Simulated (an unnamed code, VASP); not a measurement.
# One calculation of Al3H2, two programs

File INCAR:

```
ALGO     = Normal         # electronic algorithm
EDIFF    = 1E-6           # SCF threshold, eV
EDIFFG   = -0.01          # ionic threshold
ENCUT    = 600            # plane-wave cutoff, eV
GGA      = PE             # functional
IBRION   = 2              # ionic algorithm
ISIF     = 3              # what is computed and relaxed
ISMEAR   = 0              # smearing method
LASPH    = True           # aspherical terms in the spheres
LCHARG   = False          # write CHGCAR
LREAL    = False          # projectors in reciprocal space
LWAVE    = False          # write WAVECAR
NELM     = 80             # most SCF steps
NSW      = 100            # ionic steps
PREC     = Accurate       # precision mode
SIGMA    = 0.1            # smearing width, eV
```

KPOINTS

```
k-points
0
Gamma
  12 12 4
```

File POSCAR:

```
Al3H2
1.0
    2.8018180584      0.0000000000      0.0000000000
   -1.4009090292      2.4264456154      0.0000000000
    0.0000000000      0.0000000000     11.5921046542
Al H
3 2
Direct
    0.6666666667      0.3333333333      0.7920358888
    0.3333333333      0.6666666667      0.2079641112
    0.0000000000      0.0000000000      0.0000000000
    0.0000000000      0.0000000000      0.4675957870
    0.0000000000      0.0000000000      0.5324042130
```

Input for the unnamed code:

```yaml
crystal:
  lattice:
    - [2.8018180584, 0.0, 0.0]
    - [-1.4009090292, 2.4264456154, 0.0]
    - [0.0, 0.0, 11.5921046542]
  atoms:
    - { symbol: Al, position: [0.6666666667, 0.3333333333, 0.7920358888] }
    - { symbol: Al, position: [0.3333333333, 0.6666666667, 0.2079641112] }
    - { symbol: Al, position: [0.0, 0.0, 0.0] }
    - { symbol: H, position: [0.0, 0.0, 0.467595787] }
    - { symbol: H, position: [0.0, 0.0, 0.532404213] }
basis:
  ecutwfc: 420
kpoints:
  mp_grid: { grid: [12, 12, 4] }
hamiltonian:
  xc: pbe
scf:
  occupations: { method: gaussian, width: 0.1 }
output:
  forces: true
  stress: true
  eigenvalues: true
relax:
  adjacent_minimum: "off"
  f_tol: 0.01
  max_steps: 80
  cell: { stress_tol: 0.05 }
```

Alike in both runs: task relaxation of cell and atoms; functional PBE; k mesh 12 × 12 × 4; occupations gaussian, width 0.1 eV; no spin polarisation.

|  | VASP | unnamed code |
| --- | --- | --- |
| version | VASP 6.6.1 | unnamed code |
| potentials or method | VASP PAW PBE potentials, release 64 (Al, H) | scalar-relativistic, plane waves, PAW |
| plane-wave cutoff (eV) | 600 | 420 |
| valence electrons in the cell | 11 | 11 |

VASP gave:

* gap on the k mesh at the Fermi level, each at its own relaxed structure (eV): none
* relaxed volume (Å³/atom): 16.16
* relaxed length of the cell vector where the two differ most in proportion (Å): 11.637

Question: Estimate the unnamed code's values.

Answer: gap on the k mesh at the Fermi level, each at its own relaxed structure (eV): none; relaxed volume (Å³/atom): 16.30; relaxed length of the cell vector where the two differ most in proportion (Å): 11.723.

A gap of «none» marks a metal or a gap that the smearing closes.

Time and hardware:

- unnamed code: 26 s of wall time on 1 thread of an AMD EPYC 7R43 (Zen 3), started by `dft run input.yaml --threads 1 --pin off --max-ram 2560MiB --backend cpu --events-out ev --progress --plain --runs-dir out`.

Each time is that of a single run on a shared host, so it is rough. The unnamed code's time covers its whole relaxation, of 9 steps. The unnamed code was a development build.
